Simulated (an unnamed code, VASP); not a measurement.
**Fe in VASP and in the unnamed code**

```
Fe
1.0
     0.00000    2.51451    2.51451
     2.51451    0.00000    2.51451
     2.51451    2.51451    0.00000
Fe
2
Cartesian
  0.6286 0.6286 0.6286
  4.4004 4.4004 4.4004
```

Alike in both runs: task relaxation of cell and atoms; functional r2SCAN; k mesh 11 × 11 × 11; occupations fermi-dirac, width 0.1 eV; no spin polarisation.

```csv
,VASP,unnamed code
version,VASP 6.6.1,unnamed code
potentials or method,"VASP PAW PBE potentials, release 64 (Fe)","plane waves (500 eV) with PAW, scalar-relativistic"
plane-wave cutoff (eV),660,500
valence electrons in the cell,16,32
```

```tsv
	VASP	unnamed code	unnamed code less VASP
relaxed volume (Å³/atom)	13.84	13.93	+0.085
relaxed length of the cell vector where the two differ most in proportion (Å)	3.396	3.403	+0.0069
```

VASP's potentials were made for PBE, not for r2SCAN. VASP's potentials hold 16 valence electrons a cell and the unnamed code's 32, so a difference there can come from the potentials and not from the codes.

How long it took:

|  | VASP | unnamed code |
| --- | --- | --- |
| wall time | not given | 50 s |
| run on | 1 core | 1 thread |
| processor | Intel Xeon 8259CL | Intel Xeon Platinum 8259CL (Skylake/Cascade Lake) |
| launch command | `mpirun -np 1 vasp_std > vasp.out` | `dft run input.yaml --threads 1 --pin off --max-ram 3584MiB --backend cpu --events-out ev --progress --plain --runs-dir out` |

Each run was timed once on a host shared with other jobs, which can slow it. The unnamed code's time covers its whole relaxation, of 7 steps. The unnamed code was a development build. These times show the scale of the cost.
